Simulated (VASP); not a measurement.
The system is Li.

```
CELL_PARAMETERS angstrom
3.51000 0.00000 0.00000
0.00000 3.51000 0.00000
0.00000 0.00000 3.51000
ATOMIC_POSITIONS crystal
Li 0.00000 0.00000 0.00000
Li 0.50000 0.50000 0.50000
```

```yaml
Program: VASP 6.6.1
Task: relaxation of volume and atoms at fixed shape
Functional: PBE
Potentials_or_basis: VASP PAW PBE potentials, release 64 (Li_sv)
Cutoff: 600 eV
k_mesh: 12 × 12 × 12
Occupations: gaussian, width 0.05 eV
Spin: collinear spin, zero start
Starting_moments: "[0.0, 0.0] μB"
```

At the start: pressure -0.9 GPa; volume 21.62 Å³/atom.

Q: How do energy, volume and symmetry change on relaxing?

A: Over 3 steps the energy falls by 4.5 meV/atom and the volume is 20.29 Å³/atom (-6.2 %); space group Im-3m (No. 229, to 0.1 Å) before and after; moment 0.00 μB per cell.

Step by step:
| step | energy change (eV) | largest force (eV/Å) | pressure (GPa) | volume (Å³) |
| --- | --- | --- | --- | --- |
| 1 | 0.0000 | 0.0000 | -0.89 | 43.24 |
| 2 | -0.0037 | 0.0000 | -0.71 | 42.50 |
| 3 | -0.0090 | 0.0000 | -0.15 | 40.58 |

Final structure:
```cif
data_structure
_symmetry_space_group_name_H-M 'P 1'
_symmetry_Int_Tables_number 1
_cell_length_a 3.4365
_cell_length_b 3.4365
_cell_length_c 3.4365
_cell_angle_alpha 90.000
_cell_angle_beta 90.000
_cell_angle_gamma 90.000
_cell_volume 40.58
loop_
_atom_site_label
_atom_site_type_symbol
_atom_site_fract_x
_atom_site_fract_y
_atom_site_fract_z
_atom_site_occupancy
Li1 Li 0.00000 0.00000 0.00000 1
Li2 Li 0.50000 0.50000 0.50000 1
```

Caveat: the cutoff is under 1.25 times the usual one of these potentials, so pressure, stress and relaxed cells hold a basis-set (Pulay) error.

The PBE cell relaxation behind this (2 atoms in its input) took 37 s of wall time on one MPI rank of Intel Xeon 6975P-C (Granite Rapids). The command was `mpirun -np 1 vasp_std > vasp.out`. The host was shared with other jobs, which can slow a run.
